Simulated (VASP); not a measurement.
# MoS2 (P6_3/mmc) in VASP: further runs

The runs below take MoS2 through single point, with PBE.

All numbers are computed with VASP 6.6.1; they aren't measurements. Logs are shortened: lines on timing, memory, paths and dates and some standing lists are left out, and cuts for length are marked.

### Step 1. The cell of the first run

The structure is hexagonal, space group P6_3/mmc (No. 194). The conventional cell has a = 3.169 Å, b = 3.169 Å, c = 12.324 Å, α = 90.00°, β = 90.00°, γ = 120.00°. Within 3.2 Å of Mo (site symmetry -6m2) lie 6 S at 2.41 Å and 6 Mo at 3.17 Å. S (site symmetry 3m) has 3 Mo at 2.41 Å and 7 S at 3.13 to 3.17 Å within 3.2 Å.

### Step 2. Single point, PBE

Input file INCAR:

```
PREC = Accurate
ENCUT = 500
EDIFF = 1E-6
ISMEAR = -1
SIGMA = 0.1
LREAL = F
LASPH = T
NELM = 120
ALGO = Normal
ISIF = 2
LWAVE = F
LCHARG = T
GGA = PE
LELF = T
LVHAR = T
NBANDS = 35
GGA_COMPAT = F
```

Input file KPOINTS:

```
regular mesh
0
Gamma
  9 9 2
```

Input file POSCAR:

```
MoS2
1.0
    3.1690000000      0.0000000000      0.0000000000
   -1.5845000000      2.7444350000      0.0000000000
    0.0000000000      0.0000000000     12.3240000000
Mo S
2 4
Direct
    0.3333333333      0.6666666667      0.2500000000
    0.6666666667      0.3333333333      0.7500000000
    0.3333333333      0.6666666667      0.6230000000
    0.6666666667      0.3333333333      0.1230000000
    0.3333333333      0.6666666667      0.8770000000
    0.6666666667      0.3333333333      0.3770000000
```

Potentials or basis: VASP PAW PBE potentials, release 64 (Mo_sv, S).

On the command line:

```console
> cat potpaw_PBE.64/Mo_sv/POTCAR potpaw_PBE.64/S/POTCAR > POTCAR
> mpirun -np 1 vasp_std > vasp.out
```

OUTCAR:

```text
PREC = Accurate
   ENCUT = 500
   EDIFF = 1E-6
   ISMEAR = -1
   LREAL = F
   LASPH = T
   NELM = 120
   ISIF = 2
   GGA = PE

 ion  position               nearest neighbor table
   1  0.333  0.667  0.250-   4 2.41   6 2.41   4 2.41   6 2.41   4 2.41   6 2.41
   2  0.667  0.333  0.750-   3 2.41   5 2.41   3 2.41   5 2.41   3 2.41   5 2.41
   3  0.333  0.667  0.623-   2 2.41   2 2.41   2 2.41
   4  0.667  0.333  0.123-   1 2.41   1 2.41   1 2.41
   5  0.333  0.667  0.877-   2 2.41   2 2.41   2 2.41
   6  0.667  0.333  0.377-   1 2.41   1 2.41   1 2.41

  LATTYP: Found a hexagonal cell.
 ALAT       =     3.1690000000
 C/A-ratio  =     3.8889239508

  Lattice vectors:

 A1 = (   3.1690000000,   0.0000000000,   0.0000000000)
 A2 = (  -1.5845000000,   2.7444350000,   0.0000000000)
 A3 = (   0.0000000000,   0.0000000000,  12.3240000000)

Analysis of symmetry for initial positions (statically):
=====================================================================
 Subroutine PRICEL returns:
 Original cell was already a primitive cell.

 Routine SETGRP: Setting up the symmetry group for a
 hexagonal supercell.

 Subroutine GETGRP returns: Found 24 space group operations
 (whereof 12 operations were pure point group operations)
 out of a pool of 24 trial point group operations.

The static configuration has the point symmetry D_3d.
 The point group associated with its full space group is D_6h.

Analysis of symmetry for dynamics (positions and initial velocities):
=====================================================================
 Subroutine PRICEL returns:
 Original cell was already a primitive cell.

 Routine SETGRP: Setting up the symmetry group for a
 hexagonal supercell.

 Subroutine GETGRP returns: Found 24 space group operations
 (whereof 12 operations were pure point group operations)
 out of a pool of 24 trial point group operations.

The dynamic configuration has the point symmetry D_3d.
 The point group associated with its full space group is D_6h.

 Subroutine INISYM returns: Found 24 space group operations
 (whereof 12 operations are pure point group operations),
 and found     1 'primitive' translations

----------------------------------------------------------------------------------------

                                     Primitive cell

  volume of cell :     107.1832

  direct lattice vectors                    reciprocal lattice vectors
     3.169000000  0.000000000  0.000000000     0.315556958  0.182186862  0.000000000
    -1.584500000  2.744435000  0.000000000     0.000000000  0.364373724  0.000000000
     0.000000000  0.000000000 12.324000000     0.000000000  0.000000000  0.081142486

  length of vectors
     3.169000000  3.169000429 12.324000000     0.364373773  0.364373724  0.081142486

  position of ions in fractional coordinates (direct lattice)
     0.333333333  0.666666667  0.250000000
     0.666666667  0.333333333  0.750000000
     0.333333333  0.666666667  0.623000000
     0.666666667  0.333333333  0.123000000
     0.333333333  0.666666667  0.877000000
     0.666666667  0.333333333  0.377000000

  ion indices of the primitive-cell ions
   primitive index   ion index
                 1           1
                 2           2
                 3           3
                 4           4
                 5           5
                 6           6

----------------------------------------------------------------------------------------

 KPOINTS: regular mesh

Automatic generation of k-mesh.
 Grid dimensions read from file:
 generate k-points for:    9    9    2

 Generating k-lattice:

  Cartesian coordinates                     Fractional coordinates (reciprocal lattice)
     0.035061884  0.020242985  0.000000000     0.111111111 -0.000000000  0.000000000
     0.000000000  0.040485969  0.000000000     0.000000000  0.111111111  0.000000000
     0.000000000  0.000000000  0.040571243     0.000000000  0.000000000  0.500000000

  Length of vectors
     0.040485975  0.040485969  0.040571243

  Shift w.r.t. Gamma in fractional coordinates (k-lattice)
     0.000000000  0.000000000  0.000000000

 Subroutine IBZKPT returns following result:
 ===========================================

 Found     24 irreducible k-points:

 Following reciprocal coordinates:
            Coordinates               Weight
  0.000000  0.000000  0.000000      1.000000
  0.111111  0.000000  0.000000      6.000000
  0.222222 -0.000000  0.000000      6.000000
  0.333333  0.000000  0.000000      6.000000
  0.444444 -0.000000  0.000000      6.000000
  0.111111  0.111111  0.000000      6.000000
[... 16 lines left out ...]
  0.333333  0.222222  0.500000     12.000000
  0.333333  0.333333  0.500000      2.000000
   k-points           NKPTS =     24   k-points in BZ     NKDIM =     24   number of bands    NBANDS=     35
   number of dos      NEDOS =    301   number of ions     NIONS =      6
   total plane-waves  NPLWV =  51840
   dimension x,y,z NGX =    24 NGY =   24 NGZ =   90
   dimension x,y,z NGXF=    48 NGYF=   48 NGZF=  180
   ions per type =               2   4
   NGX,Y,Z   is equivalent  to a cutoff of  12.59, 12.59, 12.14 a.u.
   NGXF,Y,Z  is equivalent  to a cutoff of  25.18, 25.18, 24.28 a.u.
 SYSTEM =  unknown system
   PREC   = accura    normal or accurate (medium, high low for compatibility)
   ISTART =      0    job   : 0-new  1-cont  2-samecut
   ICHARG =      2    charge: 1-file 2-atom 10-const
   ISPIN  =      1    spin polarized calculation?
   LNONCOLLINEAR =      F non collinear calculations
   LSORBIT =      F    spin-orbit coupling
   LASPH  =      T    aspherical Exc in radial PAW
   ENCUT  =  500.0 eV  36.75 Ry    6.06 a.u.   5.78  5.78 22.47*2*pi/ulx,y,z
   NELM   =    120;   NELMIN=  2; NELMDL= -5     # of ELM steps
   EDIFF  = 0.1E-05   stopping-criterion for ELM
   LREAL  =      F    real-space projection
   EDIFFG = 0.1E-04   stopping-criterion for IOM
   NSW    =      0    number of steps for IOM
   IBRION =     -1    ionic relax: 0-MD 1-quasi-New 2-CG
   NFREE  =      0    steps in history (QN), initial steepest desc. (CG)
   ISIF   =      2    stress and relaxation
   ISYM   =      2    0-nonsym 1-usesym 2-fastsym
   POTIM  = 0.5000    time-step for ionic-motion
   TEBEG  =    0.0;   TEEND  =   0.0 temperature during run
   PSTRESS=    0.0 pullay stress
   NELECT =      52.0000    total number of electrons
   NUPDOWN=      -1.0000    fix difference up-down
   EMIN   =  10.00;   EMAX   =-10.00  energy-range for DOS
   EFERMI =   0.00;   METHOD = LEGACY
   ISMEAR =    -1;   SIGMA  =   0.10  broadening in eV -4-tet -1-fermi 0-gaus
   EFERMI_NEDOS =   21; number of points for ismear=-14 and -15
   IALGO  =     38    algorithm
   IMIX   =      4    mixing-type and parameters
     AMIX     =   0.40;   BMIX     =  1.00
     AMIX_MAG =   1.60;   BMIX_MAG =  1.00
  volume/ion in A,a.u.               =      17.86       120.55
  Fermi-wavevector in a.u.,A,eV,Ry     =   1.286373  2.430893 22.514323  1.654756
  Thomas-Fermi vector in A             =   2.418452
   LORBIT       =      0    0 simple, 1 ext, 2 COOP (PROOUT), +10 PAW based schemes
   GGA     = PE    functional components
   LHFCALC =     F    Hartree Fock is set to
   AEXX    =    0.0000 exact exchange contribution
   IVDW    =     0    specifies the selected vdW correction
   LEPSILON=     F    determine dielectric tensor
   LRPA    =     F    only Hartree local field effects (RPA)
 non-spin polarized calculation
  energy-cutoff  :      500.00
  volume of cell :      107.18
 maximum number of plane-waves:      2739
 NGX is ok and might be reduce to    24

 number of electron      51.9999989 magnetization

 Free energy of the ion-electron system (eV)
  ---------------------------------------------------
  ext. energy  EPLUGINS =         0.00000000
  ---------------------------------------------------
  free energy    TOTEN  =       -43.61350803 eV

  energy without entropy =      -43.61281754  energy(sigma->0) =      -43.61316279

 E-fermi :   7.8362     XC(G=0): -10.8174

 val. band max:        7.4844254185   @ k =   0.0000   0.0000   0.0000
 cond. band min:       8.4585639822   @ k =   0.2222   0.1111   0.0000
 fundamental gap:      0.9741385637
 Fermi energy:         7.8361556887

 k-point     1 :       0.0000    0.0000    0.0000
  band No.  band energies     occupation
      1     -54.0198      2.00000
      2     -54.0198      2.00000
      3     -28.1690      2.00000
      4     -28.1689      2.00000
      5     -27.9496      2.00000
      6     -27.9496      2.00000
[... 27 lines left out ...]
     34       9.9298      0.00000
     35      13.0547      0.00000

 k-point     2 :       0.1111    0.0000    0.0000
  band No.  band energies     occupation
      1     -54.0152      2.00000
      2     -54.0152      2.00000
      3     -28.1599      2.00000
      4     -28.1598      2.00000
      5     -27.9961      2.00000
      6     -27.9961      2.00000
[... 27 lines left out ...]
     34       9.9546      0.00000
     35      13.8705      0.00000

 k-point     3 :       0.2222   -0.0000    0.0000
  band No.  band energies     occupation
      1     -54.0035      2.00000
      2     -54.0034      2.00000
      3     -28.1367      2.00000
      4     -28.1367      2.00000
      5     -28.1122      2.00000
      6     -28.1122      2.00000
[... 27 lines left out ...]
     34      10.5921      0.00000
     35      14.8963      0.00000

 k-point     4 :       0.3333    0.0000    0.0000
  band No.  band energies     occupation
      1     -53.9901      2.00000
      2     -53.9901      2.00000
      3     -28.2418      2.00000
      4     -28.2418      2.00000
      5     -28.1103      2.00000
      6     -28.1103      2.00000
[... 27 lines left out ...]
     34      11.0937      0.00000
     35      14.1534      0.00000

 k-point     5 :       0.4444   -0.0000    0.0000
  band No.  band energies     occupation
      1     -53.9813      2.00000
      2     -53.9813      2.00000
      3     -28.3250      2.00000
      4     -28.3250      2.00000
      5     -28.0930      2.00000
      6     -28.0930      2.00000
[... 638 lines left out ...]
 k-point    22 :       0.2222    0.2222    0.5000
  band No.  band energies     occupation
      1     -53.9842      2.00000
      2     -53.9842      2.00000
      3     -28.2490      2.00000
      4     -28.2490      2.00000
      5     -28.0987      2.00000
      6     -28.0987      2.00000
[... 27 lines left out ...]
     34      11.3823      0.00000
     35      14.7775      0.00000

 k-point    23 :       0.3333    0.2222    0.5000
  band No.  band energies     occupation
      1     -53.9775      2.00000
      2     -53.9775      2.00000
      3     -28.2791      2.00000
      4     -28.2791      2.00000
      5     -28.1305      2.00000
      6     -28.1305      2.00000
[... 27 lines left out ...]
     34      11.4906      0.00000
     35      14.0440      0.00000

 k-point    24 :       0.3333    0.3333    0.5000
  band No.  band energies     occupation
      1     -53.9752      2.00000
      2     -53.9752      2.00000
      3     -28.2409      2.00000
      4     -28.2409      2.00000
      5     -28.1970      2.00000
      6     -28.1970      2.00000
[... 27 lines left out ...]
     34      11.6756      0.00000
     35      14.1705      0.00000

------------------------ aborting loop because EDIFF is reached ----------------------------------------

  FORCE on cell =-STRESS in cart. coord.  units (eV):
  Direction    XX          YY          ZZ          XY          YZ          ZX
  --------------------------------------------------------------------------------------
  -------------------------------------------------------------------------------------
  Total        1.1589543      1.1589547      1.3992603      0.0000000      0.0000000      0.0000000
  in kB       17.3240729     17.3240791     20.9161726      0.0000000      0.0000000      0.0000000
  external PRESSURE =      18.5214415 kB  Pullay stress =       0.0000000 kB

 VOLUME and BASIS-vectors are now :
 -----------------------------------------------------------------------------
  energy-cutoff  :      500.00
  volume of cell :      107.18
      direct lattice vectors                 reciprocal lattice vectors
     3.169000000  0.000000000  0.000000000     0.315556958  0.182186862  0.000000000
    -1.584500000  2.744435000  0.000000000     0.000000000  0.364373724  0.000000000
     0.000000000  0.000000000 12.324000000     0.000000000  0.000000000  0.081142486

 POSITION                                       TOTAL-FORCE (eV/Angst)
 -----------------------------------------------------------------------------------
     -0.00000      1.82962      3.08100         0.000000      0.000000     -0.000000
      1.58450      0.91481      9.24300        -0.000000     -0.000000     -0.000000
     -0.00000      1.82962      7.67785        -0.000000     -0.000000      0.077736
      1.58450      0.91481      1.51585        -0.000000      0.000000      0.077736
     -0.00000      1.82962     10.80815         0.000000      0.000000     -0.077736
      1.58450      0.91481      4.64615        -0.000000     -0.000000     -0.077736
 -----------------------------------------------------------------------------------
    total drift:                                0.000000     -0.000000      0.000000

  FREE ENERGIE OF THE ION-ELECTRON SYSTEM (eV)
  ---------------------------------------------------
  free  energy   TOTEN  =       -43.6135080296 eV

  energy  without entropy=      -43.6128175445  energy(sigma->0) =      -43.61316279
```

It took 65 s on 1 thread of Intel Xeon 8481C, shared host; peak memory 0.25 GiB.

What came out:

- Free energy: -43.6135 eV
- Pressure: 1.9 GPa
- Largest force: 0.078 eV/Å
- Band gap on the k mesh: 0.97 eV (least direct gap 1.66 eV)

Forces on the atoms (eV/Å):
```
Mo   0.000  0.000  0.000
Mo   0.000  0.000  0.000
S    0.000  0.000  0.078
S    0.000  0.000  0.078
S    0.000  0.000 -0.078
S    0.000  0.000 -0.078
```

Caveat: this functional lacks dispersion, which binds layers or chains, so the pressure and a relaxed spacing across them are unreliable.

### Step 3. Single point, PBE

Input file INCAR:

```
SYSTEM = MoS2
  PREC = Accurate
  ENCUT = 500
  EDIFF = 1E-6
  ISMEAR = -1
  SIGMA = 0.05
  LREAL = .False.
  LASPH = .True.
  NELM = 120
  ALGO = Normal
  ISIF = 2
  LWAVE = .False.
  LCHARG = .False.
  GGA = PE
  NBANDS = 35
  GGA_COMPAT = .False.
```

Input file KPOINTS:

```
regular mesh
0
Gamma
  9 9 2
  0 0 0
```

POSCAR is that of step 2.

Potentials or basis: VASP PAW PBE potentials, release 64 (Mo_sv, S).

On the command line:

```console
> cat potpaw_PBE.64/Mo_sv/POTCAR potpaw_PBE.64/S/POTCAR > POTCAR
> mpirun -np 1 vasp_std > vasp.out
```

Wall time 54 s (1 thread of Intel Xeon 8481C, shared host); peak memory 0.25 GiB.

It converged, with:

```yaml
Free_energy: -43.6134 eV
Pressure: 1.9 GPa
Largest_force: 0.078 eV/Å
Band_gap_on_the_k_mesh: 0.97 eV (least direct gap 1.66 eV)
```

Forces on the atoms (eV/Å):
```
Mo   0.000  0.000  0.000
Mo   0.000  0.000  0.000
S    0.000  0.000  0.078
S    0.000  0.000  0.078
S    0.000  0.000 -0.078
S    0.000  0.000 -0.078
```

Stress tensor (GPa, compression positive):
```
1.73 0.00 0.00
0.00 1.73 0.00
0.00 0.00 2.10
```

Levels at points of the mesh, in eV from the valence-band top:
| k point | band 22 | band 23 | band 24 | band 25 | band 26 | band 27 | band 28 | band 29 | band 30 | band 31 |
| --- | --- | --- | --- | --- | --- | --- | --- | --- | --- | --- |
| (0.00, 0.00, 0.00) | -2.12 | -2.12 | -1.18 | -1.14 | 0.00 | 2.11 | 2.11 | 2.14 | 2.14 | 2.27 |
| (0.00, 0.00, 0.50) | -2.14 | -2.14 | -2.14 | -0.26 | -0.26 | 2.11 | 2.11 | 2.11 | 2.11 | 2.37 |

Caveat: this functional lacks dispersion, which binds layers or chains, so the pressure and a relaxed spacing across them are unreliable. A k mesh can miss the band edges.

### Step 4. Single point, PBE

Input file INCAR:

```
PREC     = Accurate       # precision mode
ENCUT    = 500            # plane-wave cutoff, eV
EDIFF    = 1E-6           # SCF threshold, eV
ISMEAR   = -1             # smearing method
SIGMA    = 0.025          # smearing width, eV
LREAL    = F              # projectors in reciprocal space
LASPH    = T              # aspherical terms in the spheres
NELM     = 120            # most SCF steps
ALGO     = Normal         # electronic algorithm
ISIF     = 2              # what is computed and relaxed
LWAVE    = F              # write WAVECAR
LCHARG   = T              # write CHGCAR
GGA      = PE             # functional
LELF     = T              # ELF
LVHAR    = T            
NBANDS   = 35             # bands
GGA_COMPAT= F
```

Input file KPOINTS:

```
regular mesh
0
Gamma
  9 9 2
```

POSCAR is that of step 3.

On the command line:

```console
> cat potpaw_PBE.64/Mo_sv/POTCAR potpaw_PBE.64/S/POTCAR > POTCAR
> mpirun -np 1 vasp_std > vasp.out
```

It took 66 s on 1 thread of Intel Xeon 8481C, shared host; peak memory 0.25 GiB.

Results (log left out):

| Property | Result |
| --- | --- |
| Free energy | -43.6134 eV |
| Pressure | 1.9 GPa |
| Largest force | 0.078 eV/Å |
| Band gap on the k mesh | 0.97 eV (least direct gap 1.66 eV) |

Forces on the atoms (eV/Å):
```
Mo   0.000  0.000  0.000
Mo   0.000  0.000  0.000
S    0.000  0.000  0.078
S    0.000  0.000  0.078
S    0.000  0.000 -0.078
S    0.000  0.000 -0.078
```

Stress tensor (GPa, compression positive):
```
1.73 0.00 0.00
0.00 1.73 0.00
0.00 0.00 2.10
```

Levels at points of the mesh, in eV from the valence-band top:
```tsv
k point	band 24	band 25	band 26	band 27	band 28	band 29
(0.00, 0.00, 0.00)	-1.18	-1.14	0.00	2.11	2.11	2.14
(0.00, 0.00, 0.50)	-2.14	-0.26	-0.26	2.11	2.11	2.11
```

Caveat: this functional lacks dispersion, which binds layers or chains, so the pressure and a relaxed spacing across them are unreliable. A k mesh can miss the band edges.

### Step 5. Summary

| smearing | gap on the mesh (eV) | pressure (GPa) | largest force (eV/Å) |
| --- | --- | --- | --- |
| fermi-dirac 0.1 eV | 0.97 | 1.9 | 0.08 |
| fermi-dirac 0.05 eV | 0.97 | 1.9 | 0.08 |
| fermi-dirac 0.025 eV | 0.97 | 1.9 | 0.08 |

Alike in all rows: task single point; level PBE; potentials or basis VASP PAW PBE potentials, release 64 (Mo_sv, S); no spin polarisation; cell as given; k mesh 9 × 9 × 2; cutoff (eV) 500.

Caveats: this functional lacks dispersion, which binds layers or chains, so the pressure and a relaxed spacing across them are unreliable.

Total energies depend on the potentials used, so only differences within one code and one set of settings carry meaning.
